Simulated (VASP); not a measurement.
A run of VASP 6.6.1:

The input INCAR:

```
SYSTEM = Lu
PREC = Accurate
ENCUT = 520
EDIFF = 1E-8
ISMEAR = -4
SIGMA = 0.1
LREAL = .False.
LASPH = .True.
NELM = 60
ALGO = Normal
ISIF = 2
LWAVE = .False.
LCHARG = .False.
GGA = PE
LEFG = .True.
NBANDS = 18
```

Contents of KPOINTS:

```
Automatic mesh
0
Gamma
  13 13 13
  0 0 0
```

File POSCAR:

```
Lu
1.0
    3.1380053472      0.0000000000      0.0000000000
    0.0000000000      3.1380053472      0.0000000000
    0.0000000000      0.0000000000      3.1380053472
Lu
1
Direct
    0.0000000000      0.0000000000      0.0000000000
```

Potentials or basis: VASP PAW PBE potentials, release 64 (Lu).

Command:

```sh
$ cat potpaw_PBE.64/Lu/POTCAR > POTCAR
$ mpirun -np 1 vasp_std > vasp.out
```

Hardware: 1 thread of AMD EPYC 7R43 64-Core Processor (Zen 3), on a shared host.

Q: How long does it take, and how much memory?

A: It took 33 s on 1 thread of AMD EPYC 7R43 64-Core Processor (Zen 3) (shared host), peak memory 0.15 GiB. Counts: scf iterations 15, k points 84.
